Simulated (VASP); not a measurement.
Input of a VASP 6.6.1 run:

Contents of INCAR:

```
SYSTEM = H6C3O
PREC     = Accurate       ! precision mode
ENCUT    = 520            ! plane-wave cutoff, eV
EDIFF    = 1E-6           ! SCF threshold, eV
ISMEAR   = 0              ! smearing method
SIGMA    = 0.01           ! smearing width, eV
LREAL    = .False.        ! projectors in reciprocal space
LASPH    = .True.         ! aspherical terms in the spheres
NELM     = 120            ! most SCF steps
ALGO     = Normal         ! electronic algorithm
ISIF     = 2              ! what is computed and relaxed
LWAVE    = .False.        ! write WAVECAR
LCHARG   = .False.        ! write CHGCAR
GGA      = PE             ! functional
NBANDS   = 23             ! bands
GGA_COMPAT= .False.      
NELMDL   = -8
```

File KPOINTS:

```
regular mesh
0
Gamma
  1 1 1
  0 0 0
```

The input POSCAR:

```
H6C3O
1.0
   14.0000000000      0.0000000000      0.0000000000
    0.0000000000     12.0000000000      0.0000000000
    0.0000000000      0.0000000000     12.0000000000
C O H
3 1 6
Direct
    0.4115882909      0.4908339331      0.4400844149
    0.4993966011      0.5001399433      0.5133887261
    0.5945942491      0.5092874726      0.4539172942
    0.4937629014      0.5002512692      0.6147894841
    0.4170862558      0.4173183801      0.3856947660
    0.4063129082      0.5636187560      0.3846914902
    0.3472154320      0.4847314538      0.4914418777
    0.6527382813      0.5155144069      0.5145378017
    0.6059464450      0.4363737058      0.3999536358
    0.5951748603      0.5826807805      0.3989913359
```

Potentials or basis: VASP PAW PBE potentials, release 64 (C, O, H).

Run with:

```sh
$ cat potpaw_PBE.64/C/POTCAR potpaw_PBE.64/O/POTCAR potpaw_PBE.64/H/POTCAR > POTCAR
$ mpirun -np 1 vasp_gam > vasp.out
```

Q: Predict the gap between the frontier levels.

A: 3.96 eV.

Q: Estimate the largest force.

A: 0.498 eV/Å.

Forces on the atoms (eV/Å):
```
C   -0.005  0.000 -0.001
C    0.030 -0.001 -0.466
C    0.004  0.001  0.000
O   -0.032  0.001  0.497
H    0.002 -0.019 -0.014
H   -0.002  0.019 -0.014
H   -0.019 -0.001  0.012
H    0.017  0.001  0.014
H    0.003 -0.019 -0.014
H    0.000  0.019 -0.014
```

Cost: the PBE single point behind this (10 atoms in its input) took 7.2 min (wall time) on one MPI rank of Intel Xeon 8259CL. The host was shared with other jobs, which can slow a run.
